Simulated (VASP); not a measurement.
# CaGe2N3 (P6/mmm) in VASP: single point with PBE

Aim: the single point of CaGe2N3 with PBE.

All numbers are computed with VASP 6.6.1; they aren't measurements. Logs are shortened: lines on timing, memory, paths and dates and some standing lists are left out, and cuts for length are marked.

## 1. The cell of the first run

Symmetry: P6/mmm, No. 191, hexagonal system. Conventional cell: a = 3.686 Å, b = 3.686 Å, c = 9.733 Å, α = 90.00°, β = 90.00°, γ = 120.00°. Ca (site symmetry 6/mmm) has 2 Ge at 3.03 Å and 6 Ca at 3.69 Å within 4.0 Å. Ge (site symmetry 6mm) has 1 N at 1.84 Å within 2.4 Å. Within 2.9 Å of N (site symmetry -6m2) lie 6 N at 2.13 Å and 6 Ge at 2.81 Å. N (site symmetry 6/mmm) has 2 Ge at 1.84 Å and 6 N at 2.13 Å within 2.4 Å.

The cell was generated, and may not be a known phase.

## 2. Single point, PBE

Contents of INCAR:

```
PREC = Accurate ; ENCUT = 600
EDIFF = 1E-6 ; ISMEAR = 0
SIGMA = 0.2 ; LREAL = False
LASPH = True ; NELM = 120
ALGO = Normal ; ISIF = 2
LWAVE = False ; LCHARG = False
GGA = PE ; NBANDS = 36
GGA_COMPAT = False
```

Contents of KPOINTS:

```
regular mesh
0
Gamma
  5 5 2
```

Contents of POSCAR:

```
CaGe2N3
1.0
    3.6855307364     -0.0000000028      0.0000000000
   -1.8427653658      3.1917632456      0.0000000000
    0.0000000000      0.0000000000      9.7327842437
Ca Ge N
1 2 3
Direct
    0.0000000000      0.0000000000      0.0000000000
    0.0000000000      0.0000000000      0.6889763106
    0.0000000000      0.0000000000      0.3110236894
    0.3333333333      0.6666666667      0.5000000000
    0.6666666667      0.3333333333      0.5000000000
    0.0000000000      0.0000000000      0.5000000000
```

Potentials or basis: VASP PAW PBE potentials, release 64 (Ca_sv, Ge_d, N).

Run with:

```sh
$ cat potpaw_PBE.64/Ca_sv/POTCAR potpaw_PBE.64/Ge_d/POTCAR potpaw_PBE.64/N/POTCAR > POTCAR
$ mpirun -np 1 vasp_std > vasp.out
```

OUTCAR:

```text
PREC = Accurate
   ENCUT = 600
   EDIFF = 1E-6
   ISMEAR = 0
   LREAL = False
   LASPH = True
   NELM = 120
   ISIF = 2
   GGA = PE

 ion  position               nearest neighbor table
   1  0.000  0.000  0.000-   2 3.03   3 3.03
   2  0.000  0.000  0.689-   6 1.84   1 3.03
   3  0.000  0.000  0.311-   6 1.84   1 3.03
   4  0.333  0.667  0.500-
   5  0.667  0.333  0.500-
   6  0.000  0.000  0.500-   2 1.84   3 1.84

  LATTYP: Found a hexagonal cell.
 ALAT       =     3.6855307364
 C/A-ratio  =     2.6408094084

  Lattice vectors:

 A1 = (   3.6855307364,  -0.0000000028,   0.0000000000)
 A2 = (  -1.8427653658,   3.1917632456,   0.0000000000)
 A3 = (   0.0000000000,   0.0000000000,   9.7327842437)

Analysis of symmetry for initial positions (statically):
=====================================================================
 Subroutine PRICEL returns:
 Original cell was already a primitive cell.

 Routine SETGRP: Setting up the symmetry group for a
 hexagonal supercell.

 Subroutine GETGRP returns: Found 24 space group operations
 (whereof 24 operations were pure point group operations)
 out of a pool of 24 trial point group operations.

The static configuration has the point symmetry D_6h.

Analysis of symmetry for dynamics (positions and initial velocities):
=====================================================================
 Subroutine PRICEL returns:
 Original cell was already a primitive cell.

 Routine SETGRP: Setting up the symmetry group for a
 hexagonal supercell.

 Subroutine GETGRP returns: Found 24 space group operations
 (whereof 24 operations were pure point group operations)
 out of a pool of 24 trial point group operations.

The dynamic configuration has the point symmetry D_6h.

 Subroutine INISYM returns: Found 24 space group operations
 (whereof 24 operations are pure point group operations),
 and found     1 'primitive' translations

----------------------------------------------------------------------------------------

                                     Primitive cell

  volume of cell :     114.4901

  direct lattice vectors                    reciprocal lattice vectors
     3.685530736 -0.000000003  0.000000000     0.271331342  0.156653223  0.000000000
    -1.842765366  3.191763246  0.000000000     0.000000000  0.313306446  0.000000000
     0.000000000  0.000000000  9.732784244     0.000000000  0.000000000  0.102745522

  length of vectors
     3.685530736  3.685530736  9.732784244     0.313306446  0.313306446  0.102745522

  position of ions in fractional coordinates (direct lattice)
     0.000000000  0.000000000  0.000000000
     0.000000000  0.000000000  0.688976311
     0.000000000  0.000000000  0.311023689
     0.333333333  0.666666667  0.500000000
     0.666666667  0.333333333  0.500000000
     0.000000000  0.000000000  0.500000000

  ion indices of the primitive-cell ions
   primitive index   ion index
                 1           1
                 2           2
                 3           3
                 4           4
                 5           5
                 6           6

----------------------------------------------------------------------------------------

 KPOINTS: regular mesh

Automatic generation of k-mesh.
 Grid dimensions read from file:
 generate k-points for:    5    5    2

 Generating k-lattice:

  Cartesian coordinates                     Fractional coordinates (reciprocal lattice)
     0.054266268  0.031330645  0.000000000     0.200000000  0.000000000  0.000000000
     0.000000000  0.062661289  0.000000000     0.000000000  0.200000000  0.000000000
     0.000000000  0.000000000  0.051372761     0.000000000  0.000000000  0.500000000

  Length of vectors
     0.062661289  0.062661289  0.051372761

  Shift w.r.t. Gamma in fractional coordinates (k-lattice)
     0.000000000  0.000000000  0.000000000

 Subroutine IBZKPT returns following result:
 ===========================================

 Found     10 irreducible k-points:

 Following reciprocal coordinates:
            Coordinates               Weight
  0.000000  0.000000  0.000000      1.000000
  0.200000  0.000000  0.000000      6.000000
  0.400000  0.000000  0.000000      6.000000
  0.200000  0.200000  0.000000      6.000000
  0.400000  0.200000  0.000000      6.000000
  0.000000  0.000000  0.500000      1.000000
  0.200000  0.000000  0.500000      6.000000
  0.400000  0.000000  0.500000      6.000000
  0.200000  0.200000  0.500000      6.000000
  0.400000  0.200000  0.500000      6.000000
   k-points           NKPTS =     10   k-points in BZ     NKDIM =     10   number of bands    NBANDS=     36
   number of dos      NEDOS =    301   number of ions     NIONS =      6
   total plane-waves  NPLWV =  72000
   dimension x,y,z NGX =    30 NGY =   30 NGZ =   80
   dimension x,y,z NGXF=    60 NGYF=   60 NGZF=  160
   ions per type =               1   2   3
   NGX,Y,Z   is equivalent  to a cutoff of  13.53, 13.53, 13.66 a.u.
   NGXF,Y,Z  is equivalent  to a cutoff of  27.06, 27.06, 27.33 a.u.
 SYSTEM =  unknown system
   PREC   = accura    normal or accurate (medium, high low for compatibility)
   ISTART =      0    job   : 0-new  1-cont  2-samecut
   ICHARG =      2    charge: 1-file 2-atom 10-const
   ISPIN  =      1    spin polarized calculation?
   LNONCOLLINEAR =      F non collinear calculations
   LSORBIT =      F    spin-orbit coupling
   LASPH  =      T    aspherical Exc in radial PAW
   ENCUT  =  600.0 eV  44.10 Ry    6.64 a.u.   7.36  7.36 19.44*2*pi/ulx,y,z
   NELM   =    120;   NELMIN=  2; NELMDL= -5     # of ELM steps
   EDIFF  = 0.1E-05   stopping-criterion for ELM
   LREAL  =      F    real-space projection
   EDIFFG = 0.1E-04   stopping-criterion for IOM
   NSW    =      0    number of steps for IOM
   IBRION =     -1    ionic relax: 0-MD 1-quasi-New 2-CG
   NFREE  =      0    steps in history (QN), initial steepest desc. (CG)
   ISIF   =      2    stress and relaxation
   ISYM   =      2    0-nonsym 1-usesym 2-fastsym
   POTIM  = 0.5000    time-step for ionic-motion
   TEBEG  =    0.0;   TEEND  =   0.0 temperature during run
   PSTRESS=    0.0 pullay stress
   NELECT =      53.0000    total number of electrons
   NUPDOWN=      -1.0000    fix difference up-down
   EMIN   =  10.00;   EMAX   =-10.00  energy-range for DOS
   EFERMI =   0.00;   METHOD = LEGACY
   ISMEAR =     0;   SIGMA  =   0.20  broadening in eV -4-tet -1-fermi 0-gaus
   EFERMI_NEDOS =   21; number of points for ismear=-14 and -15
   IALGO  =     38    algorithm
   IMIX   =      4    mixing-type and parameters
     AMIX     =   0.40;   BMIX     =  1.00
     AMIX_MAG =   1.60;   BMIX_MAG =  1.00
  volume/ion in A,a.u.               =      19.08       128.77
  Fermi-wavevector in a.u.,A,eV,Ry     =   1.266419  2.393185 21.821266  1.603818
  Thomas-Fermi vector in A             =   2.399621
   LORBIT       =      0    0 simple, 1 ext, 2 COOP (PROOUT), +10 PAW based schemes
   GGA     = PE    functional components
   LHFCALC =     F    Hartree Fock is set to
   AEXX    =    0.0000 exact exchange contribution
   IVDW    =     0    specifies the selected vdW correction
   LEPSILON=     F    determine dielectric tensor
   LRPA    =     F    only Hartree local field effects (RPA)
 non-spin polarized calculation
 Gauss-broadening in eV      SIGMA  =   0.20
  energy-cutoff  :      600.00
  volume of cell :      114.49
 maximum number of plane-waves:      3861
 NGX is ok and might be reduce to    30

 number of electron      52.9999987 magnetization

 Free energy of the ion-electron system (eV)
  ---------------------------------------------------
  ext. energy  EPLUGINS =         0.00000000
  ---------------------------------------------------
  free energy    TOTEN  =       -24.47731808 eV

  energy without entropy =      -24.36755411  energy(sigma->0) =      -24.42243610

 E-fermi :   3.7248     XC(G=0):  -9.5012

 val. band max:        3.6984274492   @ k =   0.4000   0.2000   0.5000
 cond. band min:       3.7348223092   @ k =   0.4000   0.0000   0.0000
 fundamental gap:      0.0363948600
 Fermi energy:         3.7248151439

 k-point     1 :       0.0000    0.0000    0.0000
  band No.  band energies     occupation
      1     -38.1357      2.00000
      2     -21.7686      2.00000
      3     -21.7385      2.00000
      4     -21.7385      2.00000
      5     -21.7381      2.00000
      6     -21.7381      2.00000
[... 28 lines left out ...]
     35       7.6843      0.00000
     36       7.9617      0.00000

 k-point     2 :       0.2000    0.0000    0.0000
  band No.  band energies     occupation
      1     -38.1288      2.00000
      2     -21.7658      2.00000
      3     -21.7388      2.00000
      4     -21.7385      2.00000
      5     -21.7348      2.00000
      6     -21.7345      2.00000
[... 28 lines left out ...]
     35       6.8955      0.00000
     36       7.2467      0.00000

 k-point     3 :       0.4000    0.0000    0.0000
  band No.  band energies     occupation
      1     -38.1177      2.00000
      2     -21.7615      2.00000
      3     -21.7393      2.00000
      4     -21.7391      2.00000
      5     -21.7288      2.00000
      6     -21.7286      2.00000
[... 28 lines left out ...]
     35       6.5624      0.00000
     36       6.6471      0.00000

 k-point     4 :       0.2000    0.2000    0.0000
  band No.  band energies     occupation
      1     -38.1198      2.00000
      2     -21.7622      2.00000
      3     -21.7379      2.00000
      4     -21.7374      2.00000
      5     -21.7314      2.00000
      6     -21.7313      2.00000
[... 28 lines left out ...]
     35       6.6567      0.00000
     36       6.9553      0.00000

 k-point     5 :       0.4000    0.2000    0.0000
  band No.  band energies     occupation
      1     -38.1143      2.00000
      2     -21.7599      2.00000
      3     -21.7365      2.00000
      4     -21.7362      2.00000
      5     -21.7300      2.00000
      6     -21.7297      2.00000
[... 28 lines left out ...]
     35       6.0954      0.00000
     36       6.6564      0.00000

 k-point     6 :       0.0000    0.0000    0.5000
  band No.  band energies     occupation
      1     -38.1357      2.00000
      2     -21.7707      2.00000
      3     -21.7385      2.00000
      4     -21.7385      2.00000
      5     -21.7381      2.00000
      6     -21.7381      2.00000
[... 28 lines left out ...]
     35       6.9434      0.00000
     36       7.8141      0.00000

 k-point     7 :       0.2000    0.0000    0.5000
  band No.  band energies     occupation
      1     -38.1288      2.00000
      2     -21.7680      2.00000
      3     -21.7388      2.00000
      4     -21.7385      2.00000
      5     -21.7348      2.00000
      6     -21.7345      2.00000
[... 28 lines left out ...]
     35       6.8007      0.00000
     36       6.9346      0.00000

 k-point     8 :       0.4000    0.0000    0.5000
  band No.  band energies     occupation
      1     -38.1177      2.00000
      2     -21.7636      2.00000
      3     -21.7392      2.00000
      4     -21.7391      2.00000
      5     -21.7288      2.00000
      6     -21.7286      2.00000
[... 28 lines left out ...]
     35       6.2751      0.00000
     36       7.1119      0.00000

 k-point     9 :       0.2000    0.2000    0.5000
  band No.  band energies     occupation
      1     -38.1198      2.00000
      2     -21.7643      2.00000
      3     -21.7379      2.00000
      4     -21.7374      2.00000
      5     -21.7313      2.00000
      6     -21.7313      2.00000
[... 28 lines left out ...]
     35       6.9212      0.00000
     36       7.0220      0.00000

 k-point    10 :       0.4000    0.2000    0.5000
  band No.  band energies     occupation
      1     -38.1143      2.00000
      2     -21.7621      2.00000
      3     -21.7365      2.00000
      4     -21.7362      2.00000
      5     -21.7300      2.00000
      6     -21.7297      2.00000
[... 28 lines left out ...]
     35       6.1702      0.00000
     36       6.9985      0.00000

------------------------ aborting loop because EDIFF is reached ----------------------------------------

  FORCE on cell =-STRESS in cart. coord.  units (eV):
  Direction    XX          YY          ZZ          XY          YZ          ZX
  --------------------------------------------------------------------------------------
  -------------------------------------------------------------------------------------
  Total       -0.0417679     -0.0417679     -0.1777729      0.0000000     -0.0000000      0.0000000
  in kB       -0.5845015     -0.5845015     -2.4877595      0.0000000     -0.0000000      0.0000000
  external PRESSURE =      -1.2189209 kB  Pullay stress =       0.0000000 kB

 VOLUME and BASIS-vectors are now :
 -----------------------------------------------------------------------------
  energy-cutoff  :      600.00
  volume of cell :      114.49
      direct lattice vectors                 reciprocal lattice vectors
     3.685530736 -0.000000003  0.000000000     0.271331342  0.156653223  0.000000000
    -1.842765366  3.191763246  0.000000000     0.000000000  0.313306446  0.000000000
     0.000000000  0.000000000  9.732784244     0.000000000  0.000000000  0.102745522

 POSITION                                       TOTAL-FORCE (eV/Angst)
 -----------------------------------------------------------------------------------
      0.00000      0.00000      0.00000        -0.000000      0.000000      0.000000
      0.00000      0.00000      6.70566         0.000000      0.000000     -0.036217
      0.00000      0.00000      3.02713        -0.000000     -0.000000      0.036217
      0.00000      2.12784      4.86639         0.000000     -0.000000      0.000000
      1.84277      1.06392      4.86639        -0.000000      0.000000     -0.000000
      0.00000      0.00000      4.86639        -0.000000      0.000000      0.000000
 -----------------------------------------------------------------------------------
    total drift:                                0.000000     -0.000000     -0.000000

  FREE ENERGIE OF THE ION-ELECTRON SYSTEM (eV)
  ---------------------------------------------------
  free  energy   TOTEN  =       -24.4773180839 eV

  energy  without entropy=      -24.3675541119  energy(sigma->0) =      -24.42243610
```

It took 76 s on 1 thread of Intel Xeon 8481C, shared host; peak memory 0.27 GiB.

Results:

```
Free energy            : -24.4773 eV
Pressure               : -0.1 GPa
Largest force          : 0.036 eV/Å
Band gap on the k mesh : zero (an odd number of electrons rules out a gap without spin polarisation)
```

Forces on the atoms (eV/Å):
```
Ca   0.000  0.000  0.000
Ge   0.000  0.000 -0.036
Ge   0.000  0.000  0.036
N    0.000  0.000  0.000
N    0.000  0.000  0.000
N    0.000  0.000  0.000
```

Levels at points of the mesh, in eV from the Fermi level:
| k point | band 23 | band 24 | band 25 | band 26 | band 27 | band 28 | band 29 | band 30 |
| --- | --- | --- | --- | --- | --- | --- | --- | --- |
| (0.00, 0.00, 0.00) | -4.26 | -4.26 | -2.26 | -2.06 | 0.06 | 1.28 | 2.64 | 2.64 |
| (0.00, 0.00, 0.50) | -4.26 | -4.26 | -2.10 | -1.65 | 0.06 | 1.10 | 2.64 | 2.64 |

Caveat: the k points lie up to 0.39 Å⁻¹ apart, too coarse for converged energies and pressures of a metal; an odd number of electrons without spin polarisation forces a metal; a magnetic or distorted state may lie lower.

The gap in the log of VASP goes by the Fermi energy; the results here count the filled bands.